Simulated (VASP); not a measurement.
Wanted: the native input for a VASP 6.6.1 run.

```yaml
Task: single point
Functional: PBEsol
Potentials_or_basis: VASP PAW PBE potentials, release 64 (Ge_d)
Cutoff: 520 eV
k_mesh: 8 × 8 × 8
Occupations: gaussian, width 0.15 eV
Spin: no spin polarisation
Dipole_correction: no
Further_INCAR_settings: ALGO = Normal; EDIFF = 1e-06; NBANDS = 66
```

The structure of Ge lies in POSCAR:

```
Ge
1.0
   -3.5737529906      3.5737529906      3.5737529906
    3.5737529906     -3.5737529906      3.5737529906
    3.5737529906      3.5737529906     -3.5737529906
Ge
8
Direct
    0.5000000000      0.0000000000      0.7958385091
    0.7958385091      0.5000000000      0.0000000000
    0.0000000000      0.7958385091      0.5000000000
    0.7041614909      0.7041614909      0.7041614909
    0.5000000000      0.0000000000      0.2041614909
    0.2041614909      0.5000000000      0.0000000000
    0.0000000000      0.2041614909      0.5000000000
    0.2958385091      0.2958385091      0.2958385091
```

This cell differs from its parent crystal: strain +0.030 along x and y, +0.030 along z.

The input as run:

INCAR

```
SYSTEM = Ge
PREC     = Accurate       ! precision mode
ENCUT    = 520            ! plane-wave cutoff, eV
EDIFF    = 1E-6           ! SCF threshold, eV
ISMEAR   = 0              ! smearing method
SIGMA    = 0.15           ! smearing width, eV
LREAL    = .False.        ! projectors in reciprocal space
LASPH    = .True.         ! aspherical terms in the spheres
NELM     = 60             ! most SCF steps
ALGO     = Normal         ! electronic algorithm
ISIF     = 2              ! what is computed and relaxed
LWAVE    = .False.        ! write WAVECAR
LCHARG   = .True.         ! write CHGCAR
GGA      = PS             ! functional
LELF     = .True.         ! ELF
LVHAR    = .True.       
NBANDS   = 66             ! bands
```

KPOINTS

```
regular mesh
0
Gamma
  8 8 8
  0 0 0
```

Potentials or basis: VASP PAW PBE potentials, release 64 (Ge_d).

Command:

```bash
$ cat potpaw_PBE.64/Ge_d/POTCAR > POTCAR
$ mpirun -np 1 vasp_std > vasp.out
```

It gave:

```json
{"Pressure": "-5.2 GPa", "Largest force": "0.223 eV/Å", "Band gap on the k mesh": "zero (bands 56 and 57 overlap by 0.76 eV)"}
```

Caveat: the cell differs from its parent crystal (strain +0.030 along x and y, +0.030 along z); the cell stands under tension; semilocal functionals underestimate gaps, and a narrow one can read as zero; the PAW data sets were made with another functional, which shifts forces and pressure a little.

Wall time 6.7 min on 1 thread of Intel(R) Xeon(R) Platinum 8259CL CPU @ 2.50GHz (Skylake/Cascade Lake), on a shared host, peak memory 0.47 GiB.
